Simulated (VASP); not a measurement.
# TiB2RuO6 (a cell with a defect) in VASP: single point with PBE+U

Aim: the single point of TiB2RuO6 (a cell with a defect) with PBE+U.

All numbers are computed with VASP 6.6.1; they aren't measurements. Logs are shortened: lines on timing, memory, paths and dates and some standing lists are left out, and cuts for length are marked.

## 1. The cell of the first run

The cell holds a defect, 10 atoms: a = 4.721 Å, b = 4.773 Å, c = 5.624 Å, α = 114.24°, β = 113.74°, γ = 58.89°.

## 2. Single point, PBE+U, collinear spin, ferromagnetic start

File INCAR:

```
SYSTEM = TiB2RuO6
PREC = Accurate
ENCUT = 520
EDIFF = 1E-6
ISMEAR = -1
SIGMA = 0.0114
LREAL = .False.
LASPH = .True.
NELM = 150
ALGO = Normal
ISIF = 2
LWAVE = .False.
LCHARG = .False.
ISPIN = 2
MAGMOM = 0 0 0 0 0 0 1 2 0 0
LORBIT = 11
LMAXMIX = 4
LDAU = .True.
LDAUTYPE = 2
LDAUL = -1 2 2 -1
LDAUU = 0 1.38 0.56 0
LDAUJ = 0 0 0 0
LDAUPRINT = 1
GGA = PE
NBANDS = 49
```

File KPOINTS:

```
Automatic mesh
0
Gamma
  5 5 4
  0.5 0 0
```

File POSCAR:

```
TiB2RuO6
1.0
    2.3076670000      4.1186490000      0.0621270000
   -2.3598440000      4.1487730000      0.0448350000
    0.0358350000     -2.6899410000      4.9392930000
O Ti Ru B
6 1 1 2
Direct
    0.9199940000      0.2612540000      0.7483150000
    0.5296480000      0.9558860000      0.7561800000
    0.2218360000      0.5589190000      0.7318720000
    0.0403730000      0.7942610000      0.2474880000
    0.4299370000      0.0292270000      0.2433330000
    0.7613890000      0.4787940000      0.2612660000
    0.9994000000      0.9967490000      0.9818410000
    0.5085820000      0.4844950000      0.5014430000
    0.2628460000      0.2465430000      0.7332140000
    0.7419290000      0.7712940000      0.2639240000
```

Potentials or basis: VASP PAW PBE potentials, release 64 (O, Ti_sv, Ru_pv, B).

The run is started by

```sh
$ cat potpaw_PBE.64/O/POTCAR potpaw_PBE.64/Ti_sv/POTCAR potpaw_PBE.64/Ru_pv/POTCAR potpaw_PBE.64/B/POTCAR > POTCAR
$ mpirun -np 1 vasp_std > vasp.out
```

OUTCAR:

```text
SYSTEM = TiB2RuO6
   PREC = Accurate
   ENCUT = 520
   EDIFF = 1E-6
   ISMEAR = -1
   LREAL = .False.
   LASPH = .True.
   NELM = 150
   ISIF = 2
   ISPIN = 2
   LORBIT = 11
   GGA = PE

 ion  position               nearest neighbor table
   1  0.920  0.261  0.748-   9 1.62   8 1.93   7 1.98
   2  0.530  0.956  0.756-   9 1.32   7 2.13   8 2.14
   3  0.222  0.559  0.732-   9 1.40   7 1.99   8 2.04
   4  0.040  0.794  0.247-  10 1.51   7 1.99   8 2.22
   5  0.430  0.029  0.243-  10 1.34   7 2.01   8 2.19
   6  0.761  0.479  0.261-  10 1.35   8 2.12   7 2.19
   7  0.999  0.997  0.982-   1 1.98   3 1.99   4 1.99   5 2.01   2 2.13   6 2.19
   8  0.509  0.484  0.501-   1 1.93   3 2.04   6 2.12   2 2.14   5 2.19   4 2.22
   9  0.263  0.247  0.733-   2 1.32   3 1.40   1 1.62
  10  0.742  0.771  0.264-   5 1.34   6 1.35   4 1.51

  LATTYP: Found a triclinic cell.
 ALAT       =     5.6895290277
 B/A-ratio  =     1.2765794585
 C/A-ratio  =     0.8389401140
 COS(alpha) =     0.0033383255
 COS(beta)  =     0.4330403230
 COS(gamma) =     0.7602325170

  Lattice vectors:

 A1 = (   2.3240090000,  -1.4588320000,  -4.9841280000)
 A2 = (   4.6316760000,   2.6598170000,  -4.9220010000)
 A3 = (   2.3598440000,  -4.1487730000,  -0.0448350000)

Analysis of symmetry for initial positions (statically):
=====================================================================
 Subroutine PRICEL returns:
 Original cell was already a primitive cell.

 Routine SETGRP: Setting up the symmetry group for a
 triclinic supercell.

 Subroutine GETGRP returns: Found  1 space group operations
 (whereof  1 operations were pure point group operations)
 out of a pool of  2 trial point group operations.

The static configuration has the point symmetry C_1 .

Analysis of symmetry for dynamics (positions and initial velocities):
=====================================================================
 Subroutine PRICEL returns:
 Original cell was already a primitive cell.

 Routine SETGRP: Setting up the symmetry group for a
 triclinic supercell.

 Subroutine GETGRP returns: Found  1 space group operations
 (whereof  1 operations were pure point group operations)
 out of a pool of  2 trial point group operations.
[... 238 lines left out ...]
  o =  0.8508  v = -0.2809 -0.0077 -0.4034  0.5107 -0.7053  0.0000  0.0000  0.0000  0.0000  0.0000      0.0000  0.0000  0.0000  0.0000  0.0000  0.0000  0.0000  0.0000  0.0000  0.0000

 number of electron      68.0000012 magnetization      -0.0000179

 Free energy of the ion-electron system (eV)
  ---------------------------------------------------
  ext. energy  EPLUGINS =         0.00000000
  ---------------------------------------------------
  free energy    TOTEN  =       -78.33851509 eV

  energy without entropy =      -78.33851110  energy(sigma->0) =      -78.33851309

 E-fermi :   6.5054     XC(G=0): -11.4179

 val. band max:        6.4158953059   @ k =   0.3000   0.2000   0.5000
 cond. band min:       6.5841342173   @ k =   0.5000   0.0000   0.5000
 fundamental gap:      0.1682389114
 Fermi energy:         6.5053573704

 spin component 1

 k-point     1 :       0.1000   -0.0000   -0.0000
  band No.  band energies     occupation
      1     -52.7986      1.00000
      2     -36.0315      1.00000
      3     -35.9062      1.00000
      4     -35.8829      1.00000
      5     -29.1218      1.00000
      6     -28.9666      1.00000
[... 2345 lines left out ...]
     45      13.6349      0.00000
     46      15.2955      0.00000

 [... further k-points ...]

 [bands above 46 left out]

------------------------ aborting loop because EDIFF is reached ----------------------------------------

  FORCE on cell =-STRESS in cart. coord.  units (eV):
  Direction    XX          YY          ZZ          XY          YZ          ZX
  --------------------------------------------------------------------------------------
  -------------------------------------------------------------------------------------
  Total        4.3203863     -6.5960886     -0.4013748     -0.9765181     -1.1756468      1.6697222
  in kB       72.1302723   -110.1238714     -6.7010845    -16.3032906    -19.6278098     27.8765625
  external PRESSURE =     -14.8982279 kB  Pullay stress =       0.0000000 kB

 VOLUME and BASIS-vectors are now :
 -----------------------------------------------------------------------------
  energy-cutoff  :      520.00
  volume of cell :       95.97
      direct lattice vectors                 reciprocal lattice vectors
     2.307667000  4.118649000  0.062127000     0.214791638  0.121476522  0.064597832
    -2.359844000  4.148773000  0.044835000    -0.213725873  0.118751061  0.066222477
     0.035835000 -2.689941000  4.939293000    -0.000761639 -0.002605874  0.201044491

 POSITION                                       TOTAL-FORCE (eV/Angst)
 -----------------------------------------------------------------------------------
      1.53334      2.86009      3.76502         2.797776      1.660869      0.955541
     -1.00639      4.11311      3.81076         1.201581      1.118801      0.183472
     -0.78081      1.26380      3.65377         1.349670     -1.257349      0.625702
     -1.77230      2.79576      1.26053        -0.502822     -2.851308     -0.018410
      0.93190      1.23746      1.22991        -1.749477      1.493404      0.131561
      0.63652      4.41951      1.35924         1.958728     -1.040372     -0.640180
     -0.01071      5.61037      4.95638        -0.700288      0.250298      1.317431
      0.04827      2.75588      2.53009        -2.788140      0.743185     -1.969290
      0.05103      0.13312      3.64894        -3.206645     -2.090576      0.336617
     -0.09855      5.54573      1.38427         1.639617      1.973048     -0.922444
 -----------------------------------------------------------------------------------
    total drift:                                0.000170     -0.000072     -0.000004

  FREE ENERGIE OF THE ION-ELECTRON SYSTEM (eV)
  ---------------------------------------------------
  free  energy   TOTEN  =       -78.3385150857 eV

  energy  without entropy=      -78.3385111020  energy(sigma->0) =      -78.33851309

 total charge

# of ion       s       p       d       tot
------------------------------------------
    1        1.556   3.504   0.000   5.060
    2        1.558   3.612   0.000   5.171
    3        1.556   3.581   0.000   5.137
    4        1.556   3.505   0.000   5.061
    5        1.560   3.608   0.000   5.168
    6        1.554   3.598   0.000   5.151
    7        2.184   6.215   1.636  10.035
    8        0.246   6.214   5.990  12.450
    9        0.707   1.304   0.000   2.011
   10        0.728   1.404   0.000   2.132
--------------------------------------------------
tot         13.205  36.544   7.626  57.375

 magnetization (x)

# of ion       s       p       d       tot
------------------------------------------
    1       -0.000   0.000   0.000   0.000
    2        0.000   0.000   0.000   0.000
    3       -0.000   0.000   0.000   0.000
    4        0.000   0.000   0.000   0.000
    5        0.000   0.000   0.000   0.000
    6       -0.000   0.000   0.000   0.000
    7       -0.000  -0.000  -0.000  -0.000
    8       -0.000   0.000   0.000   0.000
    9       -0.000  -0.000   0.000  -0.000
   10       -0.000  -0.000   0.000  -0.000
--------------------------------------------------
tot         -0.000   0.000  -0.000   0.000
```

stdout:

```text
POSCAR found type information on POSCAR O TiRuB
 POSCAR found :  4 types and      10 ions
 scaLAPACK will be used
 LDA part: xc-table for (Slater+PW92), standard interpolation
 POSCAR, INCAR and KPOINTS ok, starting setup
 FFT: planning ... GRIDC
 FFT: planning ... GRID_SOFT
 FFT: planning ... GRID
 WAVECAR not read
 entering main loop
```

It took 12 min on 1 thread of Intel Xeon Platinum 8259CL at 2.50GHz (Skylake/Cascade Lake), shared host; peak memory 0.51 GiB.

Results:

* Free energy: -78.3385 eV
* Pressure: -1.5 GPa
* Largest force: 3.843 eV/Å
* Band gap on the k mesh: 0.17 eV
* Net moment: 0.00 μB per cell
* Valence electrons inside the program's atomic spheres: O 5.06, 5.17, 5.14, 5.15; Ti 10.04; Ru 12.45; B 2.01, 2.13

Forces on the atoms (eV/Å):
```
O    2.798  1.661  0.956
O    1.202  1.119  0.183
O    1.350 -1.257  0.626
O   -0.503 -2.851 -0.018
O   -1.749  1.493  0.132
O    1.959 -1.040 -0.640
Ti  -0.700  0.250  1.317
Ru  -2.788  0.743 -1.969
B   -3.207 -2.091  0.337
B    1.640  1.973 -0.922
```

Levels at points of the mesh, in eV from the valence-band top:
Spin up:
```csv
k point,band 30,band 31,band 32,band 33,band 34,band 35,band 36,band 37,band 38,band 39
"(0.50, 0.00, 0.00)",-3.48,-2.93,-0.57,-0.32,-0.10,0.52,0.78,1.02,1.96,2.39
"(0.50, 0.00, 0.50)",-3.62,-3.01,-0.81,-0.49,-0.36,0.17,0.81,1.13,1.90,2.51
```
Spin down:
| k point | band 32 | band 33 | band 34 | band 35 | band 36 | band 37 |
| --- | --- | --- | --- | --- | --- | --- |
| (0.50, 0.00, 0.00) | -0.57 | -0.32 | -0.10 | 0.52 | 0.78 | 1.01 |
| (0.50, 0.00, 0.50) | -0.81 | -0.49 | -0.36 | 0.17 | 0.81 | 1.13 |

Eigenvalues of the final occupation matrices:
```csv
site,spin,trace,eigenvalues
site 7 d,1,0.83,0.10 0.12 0.17 0.20 0.24
site 7 d,2,0.83,0.10 0.12 0.17 0.20 0.24
site 8 d,1,3.02,0.24 0.29 0.80 0.84 0.85
site 8 d,2,3.02,0.24 0.29 0.80 0.84 0.85
```

The state reached can hang on the start; a lower one may exist.
